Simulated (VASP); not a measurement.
# Cs2Hg2F5 (a cell with a defect) in VASP: density of states with PBE

Aim: the density of states of Cs2Hg2F5 (a cell with a defect) with PBE.

Program: VASP 6.6.1. These are calculated values, not measurements. Logs are shortened: lines on timing, memory, paths and dates and some standing lists are left out, and cuts for length are marked.

**1. The cell of the first run**

The cell holds a defect, 9 atoms: a = 8.996 Å, b = 4.674 Å, c = 4.625 Å, α = 89.95°, β = 89.68°, γ = 92.11°.

**2. Density of states, PBE**

Input file POSCAR:

```
Cs2Hg2F5
1.0
    8.9941910000     -0.1687080000      0.0251920000
   -0.0843540000      4.6731410000      0.0019750000
    0.0125960000      0.0019750000      4.6250160000
Cs Hg F
2 2 5
Direct
    0.0018490000      0.9935780000      0.0112620000
    0.4906560000      0.0045100000      0.0115930000
    0.2461040000      0.5006080000      0.4945790000
    0.7420870000      0.5012030000      0.5070760000
    0.0058380000      0.4940500000      0.4951990000
    0.5014460000      0.4820050000      0.5001370000
    0.2541170000      0.9893160000      0.4992490000
    0.7550240000      0.9981160000      0.5155460000
    0.7532870000      0.5153330000      0.9904060000
```

Input file INCAR.step1:

```
PREC = Accurate ; ENCUT = 520
EDIFF = 1E-7 ; ISMEAR = -1
SIGMA = 0.1 ; LREAL = False
LASPH = True ; NELM = 100
ALGO = Normal ; ISIF = 2
LWAVE = False ; LCHARG = True
GGA = PE ; NBANDS = 48
```

Input file KPOINTS.step1:

```
Automatic mesh
0
Gamma
  2 4 4
  0.5 0.5 0
```

Input file INCAR.step2:

```
PREC = Accurate ; ENCUT = 520
EDIFF = 1E-7 ; ISMEAR = -5
SIGMA = 0.1 ; LREAL = False
LASPH = True ; NELM = 100
ALGO = Normal ; ISIF = 2
LWAVE = False ; LCHARG = False
GGA = PE ; LORBIT = 11
NEDOS = 2001 ; ICHARG = 11
```

Input file KPOINTS.step2:

```
Automatic mesh
0
Gamma
  3 6 6
```

Potentials or basis: VASP PAW PBE potentials, release 64 (Cs_sv, Hg, F).

Command:

```console
$ cat potpaw_PBE.64/Cs_sv/POTCAR potpaw_PBE.64/Hg/POTCAR potpaw_PBE.64/F/POTCAR > POTCAR
$ cp INCAR.step1 INCAR
$ cp KPOINTS.step1 KPOINTS
$ mpirun -np 1 vasp_std > vasp.out
$ cp INCAR.step2 INCAR
$ cp KPOINTS.step2 KPOINTS
$ mpirun -np 1 vasp_std > vasp.out
```

OUTCAR:

```text
PREC = Accurate
   ENCUT = 520
   EDIFF = 1E-7
   ISMEAR = -5
   LREAL = False
   LASPH = True
   NELM = 100
   ISIF = 2
   GGA = PE
   LORBIT = 11
   ICHARG = 11

 ion  position               nearest neighbor table
   1  0.002  0.994  0.011-
   2  0.491  0.005  0.012-
   3  0.246  0.501  0.495-   5 2.16   7 2.28   6 2.30   7 2.39
   4  0.742  0.501  0.507-   6 2.16   9 2.24   8 2.32   8 2.36   5 2.37   9 2.39
   5  0.006  0.494  0.495-   3 2.16   4 2.37
   6  0.501  0.482  0.500-   4 2.16   3 2.30
   7  0.254  0.989  0.499-   3 2.28   3 2.39
   8  0.755  0.998  0.516-   4 2.32   4 2.36
   9  0.753  0.515  0.990-   4 2.24   4 2.39

  LATTYP: Found a triclinic cell.
 ALAT       =    11.0254401439
 B/A-ratio  =     0.4194874321
 C/A-ratio  =     0.4239198275
 COS(alpha) =     0.0008003595
 COS(beta)  =     0.3942344653
 COS(gamma) =     0.4243267674

  Lattice vectors:

 A1 = (  -8.9224330000,  -4.5064080000,  -4.6521830000)
 A2 = (  -0.0125960000,  -0.0019750000,  -4.6250160000)
 A3 = (   0.0843540000,  -4.6731410000,  -0.0019750000)

Analysis of symmetry for initial positions (statically):
=====================================================================
 Subroutine PRICEL returns:
 Original cell was already a primitive cell.

 Routine SETGRP: Setting up the symmetry group for a
 triclinic supercell.

 Subroutine GETGRP returns: Found  1 space group operations
 (whereof  1 operations were pure point group operations)
 out of a pool of  2 trial point group operations.

The static configuration has the point symmetry C_1 .

Analysis of symmetry for dynamics (positions and initial velocities):
=====================================================================
 Subroutine PRICEL returns:
 Original cell was already a primitive cell.

 Routine SETGRP: Setting up the symmetry group for a
 triclinic supercell.

 Subroutine GETGRP returns: Found  1 space group operations
 (whereof  1 operations were pure point group operations)
 out of a pool of  2 trial point group operations.

The dynamic configuration has the point symmetry C_1 .

 Subroutine INISYM returns: Found  1 space group operations
 (whereof  1 operations are pure point group operations),
 and found     1 'primitive' translations

----------------------------------------------------------------------------------------

                                     Primitive cell

  volume of cell :     194.3273

  direct lattice vectors                    reciprocal lattice vectors
     8.994191000 -0.168708000  0.025192000     0.111221385  0.002007765 -0.000303763
    -0.084354000  4.673141000  0.001975000     0.004015530  0.214061362 -0.000102346
     0.012596000  0.001975000  4.625016000    -0.000607527 -0.000102346  0.216217166

  length of vectors
     8.995808400  4.673902684  4.625033574     0.111239920  0.214099047  0.216218044

  position of ions in fractional coordinates (direct lattice)
     0.001849000  0.993578000  0.011262000
     0.490656000  0.004510000  0.011593000
     0.246104000  0.500608000  0.494579000
     0.742087000  0.501203000  0.507076000
     0.005838000  0.494050000  0.495199000
     0.501446000  0.482005000  0.500137000
     0.254117000  0.989316000  0.499249000
     0.755024000  0.998116000  0.515546000
     0.753287000  0.515333000  0.990406000

  ion indices of the primitive-cell ions
   primitive index   ion index
                 1           1
                 2           2
                 3           3
                 4           4
                 5           5
                 6           6
                 7           7
                 8           8
                 9           9

----------------------------------------------------------------------------------------

 KPOINTS: Automatic mesh

Automatic generation of k-mesh.
 Grid dimensions read from file:
 generate k-points for:    3    6    6

 Generating k-lattice:

  Cartesian coordinates                     Fractional coordinates (reciprocal lattice)
     0.037073795  0.000669255 -0.000101254     0.333333333  0.000000000 -0.000000000
     0.000669255  0.035676894 -0.000017058    -0.000000000  0.166666667  0.000000000
    -0.000101254 -0.000017058  0.036036194    -0.000000000 -0.000000000  0.166666667

  Length of vectors
     0.037079973  0.035683174  0.036036341

  Shift w.r.t. Gamma in fractional coordinates (k-lattice)
     0.000000000  0.000000000  0.000000000

 TETIRR: Found    324 inequivalent tetrahedra from      648

 Subroutine IBZKPT returns following result:
 ===========================================

 Found     56 irreducible k-points:

 Following reciprocal coordinates:
            Coordinates               Weight
  0.000000  0.000000  0.000000      1.000000
  0.333333 -0.000000  0.000000      2.000000
 -0.000000  0.166667  0.000000      2.000000
  0.333333  0.166667  0.000000      2.000000
 -0.333333  0.166667 -0.000000      2.000000
  0.000000  0.333333  0.000000      2.000000
[... 16 lines left out ...]
 -0.000000 -0.333333  0.166667      2.000000
  0.333333 -0.333333  0.166667      2.000000
 [... further k-points ...]
   k-points           NKPTS =     56   k-points in BZ     NKDIM =     56   number of bands    NBANDS=     46
   number of dos      NEDOS =   2001   number of ions     NIONS =      9
   total plane-waves  NPLWV =  90720
   dimension x,y,z NGX =    70 NGY =   36 NGZ =   36
   dimension x,y,z NGXF=   140 NGYF=   72 NGZF=   72
   ions per type =               2   2   5
   NGX,Y,Z   is equivalent  to a cutoff of  12.94, 12.80, 12.94 a.u.
   NGXF,Y,Z  is equivalent  to a cutoff of  25.87, 25.61, 25.88 a.u.
 SYSTEM =  unknown system
   PREC   = accura    normal or accurate (medium, high low for compatibility)
   ISTART =      0    job   : 0-new  1-cont  2-samecut
   ICHARG =     11    charge: 1-file 2-atom 10-const
   ISPIN  =      1    spin polarized calculation?
   LNONCOLLINEAR =      F non collinear calculations
   LSORBIT =      F    spin-orbit coupling
   LASPH  =      T    aspherical Exc in radial PAW
   ENCUT  =  520.0 eV  38.22 Ry    6.18 a.u.  16.73  8.69  8.60*2*pi/ulx,y,z
   NELM   =    100;   NELMIN=  2; NELMDL=  0     # of ELM steps
   EDIFF  = 0.1E-06   stopping-criterion for ELM
   LREAL  =      F    real-space projection
   EDIFFG = 0.1E-05   stopping-criterion for IOM
   NSW    =      0    number of steps for IOM
   IBRION =     -1    ionic relax: 0-MD 1-quasi-New 2-CG
   NFREE  =      0    steps in history (QN), initial steepest desc. (CG)
   ISIF   =      2    stress and relaxation
   ISYM   =      2    0-nonsym 1-usesym 2-fastsym
   POTIM  = 0.5000    time-step for ionic-motion
   TEBEG  =    0.0;   TEEND  =   0.0 temperature during run
   PSTRESS=    0.0 pullay stress
   NELECT =      77.0000    total number of electrons
   NUPDOWN=      -1.0000    fix difference up-down
   EMIN   =  10.00;   EMAX   =-10.00  energy-range for DOS
   EFERMI =   0.00;   METHOD = LEGACY
   ISMEAR =    -5;   SIGMA  =   0.10  broadening in eV -4-tet -1-fermi 0-gaus
   EFERMI_NEDOS =   21; number of points for ismear=-14 and -15
   IALGO  =     38    algorithm
   IMIX   =      4    mixing-type and parameters
     AMIX     =   0.40;   BMIX     =  1.00
     AMIX_MAG =   1.60;   BMIX_MAG =  1.00
  volume/ion in A,a.u.               =      21.59       145.71
  Fermi-wavevector in a.u.,A,eV,Ry     =   1.202432  2.272267 19.671881  1.445842
  Thomas-Fermi vector in A             =   2.338213
   LORBIT       =     11    0 simple, 1 ext, 2 COOP (PROOUT), +10 PAW based schemes
   GGA     = PE    functional components
   LHFCALC =     F    Hartree Fock is set to
   AEXX    =    0.0000 exact exchange contribution
   IVDW    =     0    specifies the selected vdW correction
   LEPSILON=     F    determine dielectric tensor
   LRPA    =     F    only Hartree local field effects (RPA)
 non-spin polarized calculation
 Fermi weights with tetrahedron method with Bloechl corrections
  energy-cutoff  :      520.00
  volume of cell :      194.33
 maximum number of plane-waves:      5262
 NGX is ok and might be reduce to    70

 number of electron      77.0000001 magnetization

 Free energy of the ion-electron system (eV)
  ---------------------------------------------------
  ext. energy  EPLUGINS =         0.00000000
  ---------------------------------------------------
  free energy    TOTEN  =       -27.38818085 eV

  energy without entropy =      -27.38818085  energy(sigma->0) =      -27.38818085

 E-fermi :   1.4404     XC(G=0):  -8.9219

 val. band max:        1.4122958303   @ k =  -0.0000   0.0000   0.5000
 cond. band min:       1.4070252878   @ k =   0.0000   0.3333   0.0000
 fundamental gap:     -0.0052705425
 Fermi energy:         1.4404362631

 k-point     1 :       0.0000    0.0000    0.0000
  band No.  band energies     occupation
      1     -21.9302      2.00000
      2     -21.7232      2.00000
      3     -21.6452      2.00000
      4     -21.2642      2.00000
      5     -21.0692      2.00000
      6     -19.8940      2.00000
[... 38 lines left out ...]
     45       6.5711      0.00000
     46       6.7897      0.00000

 k-point     2 :       0.3333   -0.0000    0.0000
  band No.  band energies     occupation
      1     -21.9177      2.00000
      2     -21.7425      2.00000
      3     -21.6406      2.00000
      4     -21.2630      2.00000
      5     -21.0693      2.00000
      6     -19.8938      2.00000
[... 1070 lines left out ...]
 k-point    24 :       0.3333   -0.3333    0.1667
  band No.  band energies     occupation
      1     -21.8905      2.00000
      2     -21.7023      2.00000
      3     -21.6263      2.00000
      4     -21.2133      2.00000
      5     -21.0593      2.00000
      6     -19.9029      2.00000
[... 38 lines left out ...]
     45       7.0840      0.00000
     46       7.4637      0.00000

 [... further k-points ...]
[... 5 lines left out ...]
  --------------------------------------------------------------------------------------
  -------------------------------------------------------------------------------------
  Total        9.6723671      5.2330293      2.1259828      0.4693584      0.0327108      0.0876209
  in kB       79.7461278     43.1449531     17.5281703      3.8697367      0.2696917      0.7224114
  external PRESSURE =      46.8064171 kB  Pullay stress =       0.0000000 kB

 VOLUME and BASIS-vectors are now :
 -----------------------------------------------------------------------------
  energy-cutoff  :      520.00
  volume of cell :      194.33
      direct lattice vectors                 reciprocal lattice vectors
     8.994191000 -0.168708000  0.025192000     0.111221385  0.002007765 -0.000303763
    -0.084354000  4.673141000  0.001975000     0.004015530  0.214061362 -0.000102346
     0.012596000  0.001975000  4.625016000    -0.000607527 -0.000102346  0.216217166

 POSITION                                       TOTAL-FORCE (eV/Angst)
 -----------------------------------------------------------------------------------
     -0.06704      4.64284      0.05410        -0.390636      0.039257     -0.052619
      4.41282     -0.06168      0.06599         0.425006     -0.027305     -0.065056
      2.17751      2.29887      2.29462         0.750701     -0.379602      0.028141
      6.63858      2.21800      2.36492         1.094092     -0.124044     -0.510408
      0.01707      2.30876      2.29143        -1.471446      0.015205     -0.009912
      4.47574      2.16887      2.32673        -0.391071     -0.019839     -0.024933
      2.20841      4.58133      2.31739         0.006589      0.394711      0.040095
      6.71313      4.53798      2.40540        -0.024012      0.130454     -0.067619
      6.74421      2.28309      4.60064         0.000776     -0.028837      0.662311
 -----------------------------------------------------------------------------------
    total drift:                                0.002813      0.000074     -0.000013

  FREE ENERGIE OF THE ION-ELECTRON SYSTEM (eV)
  ---------------------------------------------------
  free  energy   TOTEN  =       -27.3881808549 eV

  energy  without entropy=      -27.3881808549  energy(sigma->0) =      -27.38818085

 total charge

# of ion       s       p       d       tot
------------------------------------------
    1        1.835   4.714   0.023   6.572
    2        1.835   4.715   0.022   6.572
    3        0.754   0.200   9.456  10.410
    4        0.490   0.256   9.554  10.300
    5        1.747   4.298   0.000   6.045
    6        1.748   4.301   0.000   6.049
    7        1.750   4.285   0.000   6.035
    8        1.741   4.300   0.000   6.041
    9        1.742   4.300   0.000   6.042
--------------------------------------------------
tot         13.643  31.368  19.055  64.066
```

Run time: 11 min. Hardware: 1 thread of Intel Xeon Platinum 8375C at 2.90GHz (Ice Lake), shared host; peak memory 0.54 GiB.

What came out:

| Property | Result |
| --- | --- |
| Valence electrons inside the program's atomic spheres | Cs 6.57; Hg 10.41, 10.30; F 6.04, 6.05 |

Caveat: spin-orbit coupling is left out, which moves the levels of the heavy elements; an odd number of electrons without spin polarisation forces a metal; a magnetic or distorted state may lie lower; tetrahedron occupations give inexact forces and stress in metals.
